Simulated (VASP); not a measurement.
## CaS2: single point with PBE

The system is CaS2.

```xyz
3
Lattice="2.4411 -3.5822 0.3573 2.4411 3.5822 0.3573 -0.5541 0.0000 3.8159" Properties=species:S:1:pos:R:3 pbc="T T T"
Ca    2.1640    0.0000    2.2653
S     1.2205    1.7911    0.1786
S     1.2205   -1.7911    0.1786
```

- Program: VASP 6.6.1
- Task: single point
- Functional: PBE
- Potentials or basis: VASP PAW PBE potentials, release 64 (Ca_sv, S)
- Cutoff: 520 eV
- k mesh: 6 × 6 × 4
- Occupations: gaussian, width 0.1 eV
- Spin: no spin polarisation
- Dipole correction: no
- Further INCAR settings: ALGO = Normal; EDIFF = 1e-06; NBANDS = 18

| Property | Result |
| --- | --- |
| Pressure | 0.1 GPa |
| Band gap on the k mesh | zero (bands 11 and 12 overlap by 1.58 eV) |

Stress tensor (GPa, compression positive):
```
-0.10  0.00 -0.07
 0.00  0.29  0.00
-0.07  0.00  0.25
```

Levels at points of the mesh, in eV from the Fermi level:
```tsv
k point	band 8	band 9	band 10	band 11	band 12	band 13	band 14	band 15
(0.00, 0.00, 0.00)	-2.35	-1.76	-1.27	0.43	1.69	2.96	3.89	4.01
(0.50, 0.00, 0.00)	-2.22	-1.78	-1.19	-0.98	-0.78	3.58	4.36	4.64
(0.50, 0.50, 0.00)	-4.68	-2.63	-0.30	0.29	4.34	5.03	5.03	5.21
(0.00, 0.00, 0.50)	-4.67	-1.96	-1.75	-1.54	4.51	5.03	5.36	5.54
(0.50, 0.00, 0.50)	-2.86	-2.61	-1.92	-0.65	-0.62	4.73	4.84	5.11
(0.50, 0.50, 0.50)	-3.93	-3.66	-1.14	0.80	2.31	4.16	4.89	4.89
```

Wall time 17 s on 1 thread of Intel(R) Xeon(R) 6975P-C (Granite Rapids) (shared host), peak memory 0.2 GiB.

Caveat: the k points lie up to 0.41 Å⁻¹ apart, too coarse for converged energies and pressures of a metal.
